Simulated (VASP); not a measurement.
Wanted: the native input for a VASP 6.6.1 run.

| Property | Result |
| --- | --- |
| Task | relaxation of cell and atoms |
| Functional | PBE |
| Potentials or basis | VASP PAW PBE potentials, release 64 (Si, C) |
| Cutoff | 600 eV |
| k mesh | 10 × 10 × 10 |
| Occupations | gaussian, width 0.1 eV |
| Spin | no spin polarisation |
| Dipole correction | no |
| Further INCAR settings | ALGO = Normal; EDIFF = 1e-07; IBRION = 2; EDIFFG = -0.01; NSW = 100; ISIF = 3 |

The structure of SiC5 lies in POSCAR:

```
SiC5
1.0
    0.0000000000      3.0697496120      3.0697496120
    3.0697496120      0.0000000000      3.0697496120
    3.0697496120      3.0697496120      0.0000000000
Si C
1 5
Direct
    0.0000000000      0.0000000000      0.0000000000
    0.2500000000      0.2500000000      0.2500000000
    0.6595693113      0.6595693113      0.6595693113
    0.0212920661      0.6595693113      0.6595693113
    0.6595693113      0.6595693113      0.0212920661
    0.6595693113      0.0212920661      0.6595693113
```

The cell was generated, and may not be a known phase.

The input as run:

INCAR

```
ALGO = Normal ; EDIFF = 1E-7
EDIFFG = -0.01 ; ENCUT = 600
GGA = PE ; GGA_COMPAT = F
IBRION = 2 ; ISIF = 3
ISMEAR = 0 ; LASPH = T
LCHARG = F ; LREAL = F
LWAVE = F ; NELM = 120
NELMIN = 4 ; NSW = 100
PREC = Accurate ; SIGMA = 0.1
```

KPOINTS

```
k-points
0
Gamma
  10 10 10
```

Potentials or basis: VASP PAW PBE potentials, release 64 (Si, C).

The run is started by

```sh
$ cat potpaw_PBE.64/Si/POTCAR potpaw_PBE.64/C/POTCAR > POTCAR
$ mpirun -np 1 vasp_std > vasp.out
```

It gave:

The relaxed volume is 9.66 Å³/atom. The relaxed cell is a = 4.344 Å, b = 4.344 Å, c = 4.344 Å, α = 60.00°, β = 60.00°, γ = 60.00°. The space group after relaxing (to 0.1 Å) is F-43m (No. 216) and the energy gained by relaxing is 0.1 meV/atom. The ionic steps are 3. The pressure after relaxing is 0.0 GPa. The band gap on the k mesh is zero (bands 12 and 13 overlap by 1.20 eV).

It took 79 s on 1 thread of Intel Xeon 8481C, with other jobs on the host, peak memory 0.22 GiB.
